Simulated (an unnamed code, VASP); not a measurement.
**Two plane-wave programs on P**

```
P
1.0
     1.68608    0.97346    2.75340
    -1.68608    0.97346    2.75340
     0.00000   -1.94692    2.75340
P
2
Direct
  0.24319 0.24319 0.24319
  0.75681 0.75681 0.75681
```

Alike in both runs: task single point; functional PBEsol; k mesh 15 × 15 × 15; occupations fermi-dirac, width 0.1 eV; no spin polarisation.

|  | VASP | unnamed code |
| --- | --- | --- |
| version | VASP 6.6.1 | unnamed code |
| potentials or method | VASP PAW PBE potentials, release 64 (P) | scalar-relativistic, plane waves, PAW |
| plane-wave cutoff (eV) | 520 | 420 |
| valence electrons in the cell | 10 | 10 |

```tsv
	VASP	unnamed code	unnamed code less VASP
gap on the k mesh at the Fermi level (eV)	none	none	-
pressure (GPa)	7.5	7.4	-0.10
rms of the force components (eV/Å)	0.010	0.000	-0.0098
```

VASP's potentials were made for PBE, not for PBEsol. Atom by atom the forces differ by 0.010 eV/Å (rms over components). A gap of «none» marks a metal or a gap that the smearing closes.

How long it took:

- unnamed code: 5.1 s of wall time on 1 thread of an Intel Xeon 6975P-C (Granite Rapids), started by `dft run input.yaml --threads 1 --pin off --max-ram 2560MiB --backend cpu --events-out ev --progress --plain --runs-dir out`.

Each time is that of a single run on a host shared with other jobs, which can slow it. A run may also have computed things that aren't shown. The unnamed code was a development build. These times show the scale of the cost.
